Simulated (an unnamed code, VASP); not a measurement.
# TaC in VASP and in the unnamed code

```
Ta C
1.0
     3.16462    0.00000    0.00000
     0.00000    3.16462    0.00000
     0.00000    0.00000   21.87443
Ta C
3 3
Direct
  0.00000 0.00000 0.27429
  0.50000 0.50000 0.37516
  0.00000 0.00000 0.47493
  0.50000 0.50000 0.27429
  0.00000 0.00000 0.37154
  0.50000 0.50000 0.47398
```

Alike in both runs: task single point; functional PBE; k mesh 10 × 10 × 1; occupations methfessel-paxton of order 1, width 0.1 eV; no spin polarisation.

|  | VASP | unnamed code |
| --- | --- | --- |
| version | VASP 6.6.1 | unnamed code |
| potentials or method | VASP PAW PBE potentials, release 64 (Ta_pv, C), cutoff 520 eV | scalar-relativistic, plane waves, PAW |
| valence electrons in the cell | 45 | 51 |

|  | VASP | unnamed code | unnamed code less VASP |
| --- | --- | --- | --- |
| gap on the k mesh at the Fermi level (eV) | none | none | - |
| rms of the force components (eV/Å) | 0.914 | 0.912 | -0.0026 |

A gap of «none» marks a metal or a gap that the smearing closes. VASP's potentials hold 45 valence electrons a cell and the unnamed code's 51, so a difference there can come from the potentials and not from the codes. The unnamed code's warnings: xc potential rough in thin density.

Neither program's run includes spin-orbit coupling.

Cost of the runs:

- unnamed code: 3.8 s of wall time on 4 threads of an Intel Xeon 6975P-C (Granite Rapids), started by `dft run input.yaml --threads 4 --pin off --max-ram 10240MiB --backend cpu --events-out ev --progress --plain --runs-dir out`.

Each time is that of a single run on a shared host, so it is rough. A time includes anything else that the run computed. The unnamed code was a development build.
